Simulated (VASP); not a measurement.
## Si3N4: single point with PBE+D3(BJ)

Si3N4:

```
Si N
1.0
     7.60150    0.00000    0.00000
    -3.80075    6.58309    0.00000
     0.00000    0.00000    2.90610
Si N
6 8
Cartesian
  5.1781 1.1493 0.7265
  1.5937 5.0590 2.1796
  4.0172 3.9097 0.7265
  -1.3773 5.4338 2.1796
  2.2070 1.5241 0.7265
  -0.2164 2.6734 2.1796
  -1.0235 2.1744 0.7222
  5.2067 0.2009 2.1752
  2.4294 4.6095 0.7222
  4.8242 4.4087 2.1752
  -1.4059 6.3822 0.7222
  1.3713 1.9735 2.1752
  3.8007 2.1944 0.7175
  0.0000 4.3887 2.1706
```

* Program: VASP 6.6.1
* Task: single point
* Functional: PBE
* Dispersion: D3(BJ)
* Potentials or basis: VASP PAW PBE potentials, release 64 (Si, N)
* Cutoff: 600 eV
* k mesh: 3 × 3 × 6
* Occupations: gaussian, width 0.1 eV
* Spin: no spin polarisation
* Dipole correction: no
* Further INCAR settings: ALGO = Normal; EDIFF = 1e-06; NBANDS = 45

- Pressure: 1.3 GPa
- Largest force: 0.128 eV/Å
- Band gap on the k mesh: 4.31 eV (least direct gap 4.52 eV)
- Dispersion energy per atom: -0.257 eV

Forces in eV/Å, atoms in the order of the input:
```
Si  -0.034  0.007 -0.123
Si  -0.023 -0.026 -0.123
Si   0.011 -0.033 -0.123
Si   0.034 -0.007 -0.123
Si   0.023  0.026 -0.123
Si  -0.011  0.033 -0.123
N   -0.020 -0.035  0.107
N    0.021 -0.035  0.107
N    0.041  0.000  0.107
N    0.020  0.035  0.107
N   -0.021  0.035  0.107
N   -0.041  0.000  0.107
N    0.000  0.000  0.049
N    0.000  0.000  0.049
```

Levels at points of the mesh, in eV from the valence-band top:
```
           k point  band 29  band 30  band 31  band 32  band 33  band 34  band 35  band 36
(0.00, 0.00, 0.00)    -1.30    -0.47    -0.40    -0.20     4.31     4.76     4.89     4.89
(0.00, 0.00, 0.50)    -1.64    -1.64    -1.35    -1.35     4.72     4.72     4.72     4.72
```

Wall time 2 min on 1 thread of Intel Xeon 8481C, on a shared host, peak memory 0.33 GiB.

A k mesh can miss the band edges. As with any semilocal functional, this PBE gap is likely too small.
